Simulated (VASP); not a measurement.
Input of a VASP 6.6.1 run:

INCAR

```
ALGO = Normal
EDIFF = 1E-6
ENCUT = 600
GGA = PE
GGA_COMPAT = F
ISIF = 2
ISMEAR = 0
LASPH = T
LCHARG = F
LREAL = F
LWAVE = F
NBANDS = 31
NELM = 120
PREC = Accurate
SIGMA = 0.15
```

Contents of KPOINTS:

```
k-points
0
Gamma
  3 3 2
```

POSCAR

```
BeZn2Se3
1.0
    4.7445908804     -0.0000000030      0.0000000000
   -2.3722954376      4.1089362344      0.0000000000
    0.0000000000      0.0000000000      6.3422173645
Be Zn Se
1 2 3
Direct
    0.0000000000      0.0000000000      0.0000000000
    0.3333333333      0.6666666667      0.0000000000
    0.6666666667      0.3333333333      0.0000000000
    0.3739095123      0.0000000000      0.5000000000
    0.0000000000      0.3739095123      0.5000000000
    0.6260904877      0.6260904877      0.5000000000
```

Potentials or basis: VASP PAW PBE potentials, release 64 (Be, Zn, Se).

The run is started by

```bash
$ cat potpaw_PBE.64/Be/POTCAR potpaw_PBE.64/Zn/POTCAR potpaw_PBE.64/Se/POTCAR > POTCAR
$ mpirun -np 1 vasp_std > vasp.out
```

(1) Predict the largest force.

(2) Estimate the band gap on the k mesh.

(3) Estimate the pressure.

Answers

(1) 0.021 eV/Å.

(2) zero (bands 22 and 23 overlap by 1.67 eV).

(3) 0.2 GPa.

Caveat: the k points lie up to 0.51 Å⁻¹ apart, too coarse for converged energies and pressures of a metal.

Run time: the PBE single point behind this (6 atoms in its input) took 49 s on one MPI rank of Intel Xeon 8481C. The host was shared, so the time is rough.
